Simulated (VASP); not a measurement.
# In2SbAs (P-4m2) in VASP: further runs

Aim: see how the results for In2SbAs move with the level of theory and the settings. Levels: PBE, r2SCAN. Tasks: single point.

All numbers are computed with VASP 6.6.1; they aren't measurements. Logs are shortened: lines on timing, memory, paths and dates and some standing lists are left out, and cuts for length are marked.

### 1 The cell of the first run

It takes space group P-4m2 (No. 115, tetragonal). Conventional cell: a = 4.629 Å, b = 4.629 Å, c = 6.531 Å, α = 90.00°, β = 90.00°, γ = 90.00°. As (site symmetry -4m2) has 4 In at 2.77 Å within 3.7 Å. In (site symmetry 2mm) has 2 As at 2.77 Å and 2 Sb at 2.90 Å within 3.7 Å. Within 3.8 Å of Sb (site symmetry -4m2) lie 4 In at 2.90 Å.

### 2 Single point, PBE (34.98 Å³/atom)

INCAR reads:

```
SYSTEM = In2SbAs
ALGO = Normal
EDIFF = 1E-6
ENCUT = 520
GGA = PE
ISIF = 2
ISMEAR = -1
LASPH = .True.
LCHARG = .False.
LREAL = .False.
LWAVE = .False.
NBANDS = 26
NELM = 100
PREC = Accurate
SIGMA = 0.02
```

KPOINTS reads:

```
k-points
0
Gamma
  6 6 4
  0 0 0
```

POSCAR reads:

```
In2SbAs
1.0
    4.6285335762      0.0000000000      0.0000000000
    0.0000000000      4.6285335762      0.0000000000
    0.0000000000      0.0000000000      6.5307749354
As In Sb
1 2 1
Direct
    0.0000000000      0.0000000000      0.0000000000
    0.0000000000      0.5000000000      0.7665304163
    0.5000000000      0.0000000000      0.2334695837
    0.5000000000      0.5000000000      0.5000000000
```

Potentials or basis: VASP PAW PBE potentials, release 64 (As, In_d, Sb).

The run is started by

```sh
cat potpaw_PBE.64/As/POTCAR potpaw_PBE.64/In_d/POTCAR potpaw_PBE.64/Sb/POTCAR > POTCAR
mpirun -np 1 vasp_std > vasp.out
```

OUTCAR:

```text
SYSTEM = In2SbAs
   EDIFF = 1E-6
   ENCUT = 520
   GGA = PE
   ISIF = 2
   ISMEAR = -1
   LASPH = .True.
   LREAL = .False.
   NELM = 100
   PREC = Accurate

 ion  position               nearest neighbor table
   1  0.000  0.000  0.000-   2 2.77   3 2.77   2 2.77   3 2.77
   2  0.000  0.500  0.767-   1 2.77   1 2.77   4 2.90   4 2.90
   3  0.500  0.000  0.233-   1 2.77   1 2.77   4 2.90   4 2.90
   4  0.500  0.500  0.500-   2 2.90   3 2.90   3 2.90   2 2.90

  LATTYP: Found a simple tetragonal cell.
 ALAT       =     4.6285335762
 C/A-ratio  =     1.4109814324

  Lattice vectors:

 A1 = (   4.6285335762,   0.0000000000,   0.0000000000)
 A2 = (   0.0000000000,   4.6285335762,   0.0000000000)
 A3 = (   0.0000000000,   0.0000000000,   6.5307749354)

Analysis of symmetry for initial positions (statically):
=====================================================================
 Subroutine PRICEL returns:
 Original cell was already a primitive cell.

 Routine SETGRP: Setting up the symmetry group for a
 simple tetragonal supercell.

 Subroutine GETGRP returns: Found  8 space group operations
 (whereof  8 operations were pure point group operations)
 out of a pool of 16 trial point group operations.

The static configuration has the point symmetry D_2d.

Analysis of symmetry for dynamics (positions and initial velocities):
=====================================================================
 Subroutine PRICEL returns:
 Original cell was already a primitive cell.

 Routine SETGRP: Setting up the symmetry group for a
 simple tetragonal supercell.

 Subroutine GETGRP returns: Found  8 space group operations
 (whereof  8 operations were pure point group operations)
 out of a pool of 16 trial point group operations.

The dynamic configuration has the point symmetry D_2d.

 Subroutine INISYM returns: Found  8 space group operations
 (whereof  8 operations are pure point group operations),
 and found     1 'primitive' translations

----------------------------------------------------------------------------------------

                                     Primitive cell

  volume of cell :     139.9109

  direct lattice vectors                    reciprocal lattice vectors
     4.628533576  0.000000000  0.000000000     0.216051150  0.000000000  0.000000000
     0.000000000  4.628533576  0.000000000     0.000000000  0.216051150  0.000000000
     0.000000000  0.000000000  6.530774935     0.000000000  0.000000000  0.153121185

  length of vectors
     4.628533576  4.628533576  6.530774935     0.216051150  0.216051150  0.153121185

  position of ions in fractional coordinates (direct lattice)
     0.000000000  0.000000000  0.000000000
     0.000000000  0.500000000  0.766530416
     0.500000000  0.000000000  0.233469584
     0.500000000  0.500000000  0.500000000

  ion indices of the primitive-cell ions
   primitive index   ion index
                 1           1
                 2           2
                 3           3
                 4           4

----------------------------------------------------------------------------------------

 KPOINTS: k-points

Automatic generation of k-mesh.
 Grid dimensions read from file:
 generate k-points for:    6    6    4

 Generating k-lattice:

  Cartesian coordinates                     Fractional coordinates (reciprocal lattice)
     0.036008525  0.000000000  0.000000000     0.166666667  0.000000000  0.000000000
     0.000000000  0.036008525  0.000000000     0.000000000  0.166666667  0.000000000
     0.000000000  0.000000000  0.038280296     0.000000000  0.000000000  0.250000000

  Length of vectors
     0.036008525  0.036008525  0.038280296

  Shift w.r.t. Gamma in fractional coordinates (k-lattice)
     0.000000000  0.000000000  0.000000000

 Subroutine IBZKPT returns following result:
 ===========================================

 Found     30 irreducible k-points:

 Following reciprocal coordinates:
            Coordinates               Weight
  0.000000  0.000000  0.000000      1.000000
  0.166667  0.000000  0.000000      4.000000
  0.333333  0.000000  0.000000      4.000000
  0.500000  0.000000  0.000000      2.000000
  0.166667  0.166667  0.000000      4.000000
  0.333333  0.166667  0.000000      8.000000
[... 16 lines left out ...]
  0.333333  0.000000  0.500000      4.000000
  0.500000  0.000000  0.500000      2.000000
 [... further k-points ...]
   k-points           NKPTS =     30   k-points in BZ     NKDIM =     30   number of bands    NBANDS=     26
   number of dos      NEDOS =    301   number of ions     NIONS =      4
   total plane-waves  NPLWV =  64800
   dimension x,y,z NGX =    36 NGY =   36 NGZ =   50
   dimension x,y,z NGXF=    72 NGYF=   72 NGZF=  100
   ions per type =               1   2   1
   NGX,Y,Z   is equivalent  to a cutoff of  12.93, 12.93, 12.73 a.u.
   NGXF,Y,Z  is equivalent  to a cutoff of  25.86, 25.86, 25.46 a.u.
 SYSTEM =  In2SbAs
   PREC   = accura    normal or accurate (medium, high low for compatibility)
   ISTART =      0    job   : 0-new  1-cont  2-samecut
   ICHARG =      2    charge: 1-file 2-atom 10-const
   ISPIN  =      1    spin polarized calculation?
   LNONCOLLINEAR =      F non collinear calculations
   LSORBIT =      F    spin-orbit coupling
   LASPH  =      T    aspherical Exc in radial PAW
   ENCUT  =  520.0 eV  38.22 Ry    6.18 a.u.   8.61  8.61 12.14*2*pi/ulx,y,z
   NELM   =    100;   NELMIN=  2; NELMDL= -5     # of ELM steps
   EDIFF  = 0.1E-05   stopping-criterion for ELM
   LREAL  =      F    real-space projection
   EDIFFG = 0.1E-04   stopping-criterion for IOM
   NSW    =      0    number of steps for IOM
   IBRION =     -1    ionic relax: 0-MD 1-quasi-New 2-CG
   NFREE  =      0    steps in history (QN), initial steepest desc. (CG)
   ISIF   =      2    stress and relaxation
   ISYM   =      2    0-nonsym 1-usesym 2-fastsym
   POTIM  = 0.5000    time-step for ionic-motion
   TEBEG  =    0.0;   TEEND  =   0.0 temperature during run
   PSTRESS=    0.0 pullay stress
   NELECT =      36.0000    total number of electrons
   NUPDOWN=      -1.0000    fix difference up-down
   EMIN   =  10.00;   EMAX   =-10.00  energy-range for DOS
   EFERMI =   0.00;   METHOD = LEGACY
   ISMEAR =    -1;   SIGMA  =   0.02  broadening in eV -4-tet -1-fermi 0-gaus
   EFERMI_NEDOS =   21; number of points for ismear=-14 and -15
   IALGO  =     38    algorithm
   IMIX   =      4    mixing-type and parameters
     AMIX     =   0.40;   BMIX     =  1.00
     AMIX_MAG =   1.60;   BMIX_MAG =  1.00
  volume/ion in A,a.u.               =      34.98       236.04
  Fermi-wavevector in a.u.,A,eV,Ry     =   1.041258  1.967693 14.751693  1.084219
  Thomas-Fermi vector in A             =   2.175871
   LORBIT       =      0    0 simple, 1 ext, 2 COOP (PROOUT), +10 PAW based schemes
   GGA     = PE    functional components
   LHFCALC =     F    Hartree Fock is set to
   AEXX    =    0.0000 exact exchange contribution
   IVDW    =     0    specifies the selected vdW correction
   LEPSILON=     F    determine dielectric tensor
   LRPA    =     F    only Hartree local field effects (RPA)
 non-spin polarized calculation
  energy-cutoff  :      520.00
  volume of cell :      139.91
 maximum number of plane-waves:      3787
 NGX is ok and might be reduce to    36
   NGX = 17   NGY = 17   NGZ = 25

 number of electron      35.9999981 magnetization

 Free energy of the ion-electron system (eV)
  ---------------------------------------------------
  ext. energy  EPLUGINS =         0.00000000
  ---------------------------------------------------
  free energy    TOTEN  =       -14.52120222 eV

  energy without entropy =      -14.52066671  energy(sigma->0) =      -14.52093446

 E-fermi :   3.6656     XC(G=0):  -8.3376

 val. band max:        3.6612403189   @ k =   0.0000   0.0000   0.0000
 cond. band min:       3.7844335207   @ k =   0.5000   0.0000   0.5000
 fundamental gap:      0.1231932018
 Fermi energy:         3.6656074271

 k-point     1 :       0.0000    0.0000    0.0000
  band No.  band energies     occupation
      1     -10.7646      2.00000
      2     -10.6922      2.00000
      3     -10.6922      2.00000
      4     -10.6866      2.00000
      5     -10.6510      2.00000
      6     -10.6510      2.00000
[... 18 lines left out ...]
     25       9.8070      0.00000
     26      11.4021      0.00000

 k-point     2 :       0.1667    0.0000    0.0000
  band No.  band energies     occupation
      1     -10.7599      2.00000
      2     -10.6997      2.00000
      3     -10.6898      2.00000
      4     -10.6829      2.00000
      5     -10.6556      2.00000
      6     -10.6535      2.00000
[... 18 lines left out ...]
     25      10.3141      0.00000
     26      10.6862      0.00000

 k-point     3 :       0.3333    0.0000    0.0000
  band No.  band energies     occupation
      1     -10.7510      2.00000
      2     -10.7155      2.00000
      3     -10.6837      2.00000
      4     -10.6782      2.00000
      5     -10.6608      2.00000
      6     -10.6598      2.00000
[... 18 lines left out ...]
     25       9.4311      0.00000
     26       9.4722      0.00000

 k-point     4 :       0.5000    0.0000    0.0000
  band No.  band energies     occupation
      1     -10.7461      2.00000
      2     -10.7245      2.00000
      3     -10.6790      2.00000
      4     -10.6775      2.00000
      5     -10.6646      2.00000
      6     -10.6613      2.00000
[... 18 lines left out ...]
     25       8.6335      0.00000
     26       8.6574      0.00000
[... 496 lines left out ...]
      1     -10.7422      2.00000
      2     -10.7124      2.00000
      3     -10.6817      2.00000
      4     -10.6816      2.00000
      5     -10.6649      2.00000
      6     -10.6636      2.00000
[... 18 lines left out ...]
     25       8.6839      0.00000
     26       8.8785      0.00000

 k-point    23 :       0.3333    0.0000    0.5000
  band No.  band energies     occupation
      1     -10.7434      2.00000
      2     -10.7201      2.00000
      3     -10.6823      2.00000
      4     -10.6805      2.00000
      5     -10.6663      2.00000
      6     -10.6655      2.00000
[... 18 lines left out ...]
     25       9.0552      0.00000
     26       9.8545      0.00000

 k-point    24 :       0.5000    0.0000    0.5000
  band No.  band energies     occupation
      1     -10.7456      2.00000
      2     -10.7248      2.00000
      3     -10.6826      2.00000
      4     -10.6798      2.00000
      5     -10.6676      2.00000
      6     -10.6641      2.00000
[... 18 lines left out ...]
     25       9.6261      0.00000
     26      10.2965      0.00000

 [... further k-points ...]

------------------------ aborting loop because EDIFF is reached ----------------------------------------

  FORCE on cell =-STRESS in cart. coord.  units (eV):
  Direction    XX          YY          ZZ          XY          YZ          ZX
  --------------------------------------------------------------------------------------
  -------------------------------------------------------------------------------------
  Total       -1.8511985     -1.8511985     -1.8517605      0.0000000      0.0000000      0.0000000
  in kB      -21.1988359    -21.1988359    -21.2052720      0.0000000      0.0000000      0.0000000
  external PRESSURE =     -21.2009813 kB  Pullay stress =       0.0000000 kB

 VOLUME and BASIS-vectors are now :
 -----------------------------------------------------------------------------
  energy-cutoff  :      520.00
  volume of cell :      139.91
      direct lattice vectors                 reciprocal lattice vectors
     4.628533576  0.000000000  0.000000000     0.216051150  0.000000000  0.000000000
     0.000000000  4.628533576  0.000000000     0.000000000  0.216051150  0.000000000
     0.000000000  0.000000000  6.530774935     0.000000000  0.000000000  0.153121185

 POSITION                                       TOTAL-FORCE (eV/Angst)
 -----------------------------------------------------------------------------------
      0.00000      0.00000      0.00000        -0.000000     -0.000000      0.000000
      0.00000      2.31427      5.00604        -0.000000     -0.000000     -0.034584
      2.31427      0.00000      1.52474         0.000000     -0.000000      0.034584
      2.31427      2.31427      3.26539        -0.000000      0.000000      0.000000
 -----------------------------------------------------------------------------------
    total drift:                                0.000000     -0.000000     -0.000000

  FREE ENERGIE OF THE ION-ELECTRON SYSTEM (eV)
  ---------------------------------------------------
  free  energy   TOTEN  =       -14.5212022160 eV

  energy  without entropy=      -14.5206667059  energy(sigma->0) =      -14.52093446
```

Run time: 2.8 min. Hardware: 1 thread of Intel Xeon 8259CL, shared host; peak memory 0.31 GiB.

What came out:

| Quantity | Value |
| --- | --- |
| Free energy | -14.5212 eV |
| Pressure | -2.1 GPa |
| Largest force | 0.035 eV/Å |
| Band gap on the k mesh | zero (filled and empty bands touch) |

Forces in eV/Å, atoms in the order of the input:
```
As   0.000  0.000  0.000
In   0.000  0.000 -0.035
In   0.000  0.000  0.035
Sb   0.000  0.000  0.000
```

Caveat: semilocal functionals underestimate gaps, so a narrow gap can read as zero; spin-orbit coupling is left out, which moves the levels of the heavy elements.

### 3 Single point, r2SCAN (29.90 Å³/atom)

This run uses another cell than the first one, of 29.90 Å³/atom.

POSCAR reads:

```
In2SbAs
1.0
    4.3909146406      0.0000000000      0.0000000000
    0.0000000000      4.3909146406      0.0000000000
    0.0000000000      0.0000000000      6.2038377414
As In Sb
1 2 1
Direct
    0.0000000000      0.0000000000      0.0000000000
    0.0000000000      0.5000000000      0.7668656601
    0.5000000000      0.0000000000      0.2331343399
    0.5000000000      0.5000000000      0.5000000000
```

INCAR.step1 reads:

```
PREC     = Accurate       # precision mode
ENCUT    = 520            # plane-wave cutoff, eV
ISMEAR   = -1             # smearing method
SIGMA    = 0.02           # smearing width, eV
LREAL    = False          # projectors in reciprocal space
LASPH    = True           # aspherical terms in the spheres
NELM     = 80             # most SCF steps
NBANDS   = 26             # bands
GGA      = PE             # functional
ALGO     = Normal         # electronic algorithm
EDIFF    = 1E-4           # SCF threshold, eV
LWAVE    = True           # write WAVECAR
LCHARG   = False          # write CHGCAR
```

INCAR.step2 reads:

```
PREC     = Accurate       # precision mode
ENCUT    = 520            # plane-wave cutoff, eV
EDIFF    = 1E-6           # SCF threshold, eV
ISMEAR   = -1             # smearing method
SIGMA    = 0.02           # smearing width, eV
LREAL    = False          # projectors in reciprocal space
LASPH    = True           # aspherical terms in the spheres
NELM     = 80             # most SCF steps
ALGO     = Normal         # electronic algorithm
ISIF     = 2              # what is computed and relaxed
LWAVE    = False          # write WAVECAR
LCHARG   = True           # write CHGCAR
METAGGA  = R2SCAN         # meta-GGA
LMIXTAU  = True         
LELF     = True           # ELF
LVHAR    = True         
NBANDS   = 26             # bands
ISTART   = 1
```

KPOINTS reads:

```
Automatic mesh
0
Gamma
  6 6 4
```

Potentials or basis: VASP PAW PBE potentials, release 64 (As, In_d, Sb).

The run is started by

```sh
cat potpaw_PBE.64/As/POTCAR potpaw_PBE.64/In_d/POTCAR potpaw_PBE.64/Sb/POTCAR > POTCAR
cp INCAR.step1 INCAR
mpirun -np 1 vasp_std > vasp.out
cp INCAR.step2 INCAR
mpirun -np 1 vasp_std > vasp.out
```

OUTCAR:

```text
PREC = Accurate
   ENCUT = 520
   EDIFF = 1E-6
   ISMEAR = -1
   LREAL = False
   LASPH = True
   NELM = 80
   ISIF = 2
   METAGGA = R2SCAN
   ISTART = 1

 ion  position               nearest neighbor table
   1  0.000  0.000  0.000-   2 2.63   3 2.63   2 2.63   3 2.63
   2  0.000  0.500  0.767-   1 2.63   1 2.63   4 2.75   4 2.75
   3  0.500  0.000  0.233-   1 2.63   1 2.63   4 2.75   4 2.75
   4  0.500  0.500  0.500-   2 2.75   3 2.75   3 2.75   2 2.75

  LATTYP: Found a simple tetragonal cell.
 ALAT       =     4.3909146406
[... 894 lines left out ...]
  Direction    XX          YY          ZZ          XY          YZ          ZX
  --------------------------------------------------------------------------------------
  -------------------------------------------------------------------------------------
  Total        2.6582440      2.6582440      2.6283325      0.0000000      0.0000000      0.0000000
  in kB       35.6069689     35.6069689     35.2063065      0.0000000      0.0000000      0.0000000
  external PRESSURE =      35.4734148 kB  Pullay stress =       0.0000000 kB

 VOLUME and BASIS-vectors are now :
 -----------------------------------------------------------------------------
  energy-cutoff  :      520.00
  volume of cell :      119.61
      direct lattice vectors                 reciprocal lattice vectors
     4.390914641  0.000000000  0.000000000     0.227742983  0.000000000  0.000000000
     0.000000000  4.390914641  0.000000000     0.000000000  0.227742983  0.000000000
     0.000000000  0.000000000  6.203837741     0.000000000  0.000000000  0.161190547

 POSITION                                       TOTAL-FORCE (eV/Angst)
 -----------------------------------------------------------------------------------
      0.00000      0.00000      0.00000         0.000000      0.000000      0.000000
      0.00000      2.19546      4.75751        -0.000000      0.000000      0.030912
      2.19546      0.00000      1.44633        -0.000000      0.000000     -0.030912
      2.19546      2.19546      3.10192        -0.000000      0.000000      0.000000
 -----------------------------------------------------------------------------------
    total drift:                                0.000000      0.000000      0.000000

  FREE ENERGIE OF THE ION-ELECTRON SYSTEM (eV)
  ---------------------------------------------------
  free  energy   TOTEN  =       -86.6364114502 eV

  energy  without entropy=      -86.6361858144  energy(sigma->0) =      -86.63629863
```

Wall time 9.4 min (1 thread of Intel Xeon 8259CL, shared host); peak memory 0.31 GiB.

Results:

* Free energy: -86.6364 eV
* Pressure: 3.5 GPa
* Largest force: 0.031 eV/Å
* Band gap on the k mesh: 0.10 eV

Forces on the atoms (eV/Å):
```
As   0.000  0.000  0.000
In   0.000  0.000  0.031
In   0.000  0.000 -0.031
Sb   0.000  0.000  0.000
```

Levels at points of the mesh, in eV from the valence-band top:
```tsv
k point	band 16	band 17	band 18	band 19	band 20	band 21
(0.00, 0.00, 0.00)	-0.08	0.00	0.00	0.10	1.81	1.83
(0.50, 0.00, 0.00)	-2.98	-1.63	-0.78	2.17	3.06	4.68
(0.50, 0.50, 0.00)	-2.53	-2.53	-2.38	1.44	1.69	1.85
(0.00, 0.00, 0.50)	-2.01	-1.20	-1.20	1.88	2.02	2.85
(0.50, 0.00, 0.50)	-1.16	-1.13	-0.69	0.61	1.49	4.34
(0.50, 0.50, 0.50)	-3.19	-3.09	-3.07	4.15	4.15	4.16
```

Caveat: the cell stands under pressure; the PAW data sets were made with another functional, which shifts forces and pressure a little; spin-orbit coupling is left out, which moves the levels of the heavy elements.

(Continued in part 2 of 2.)
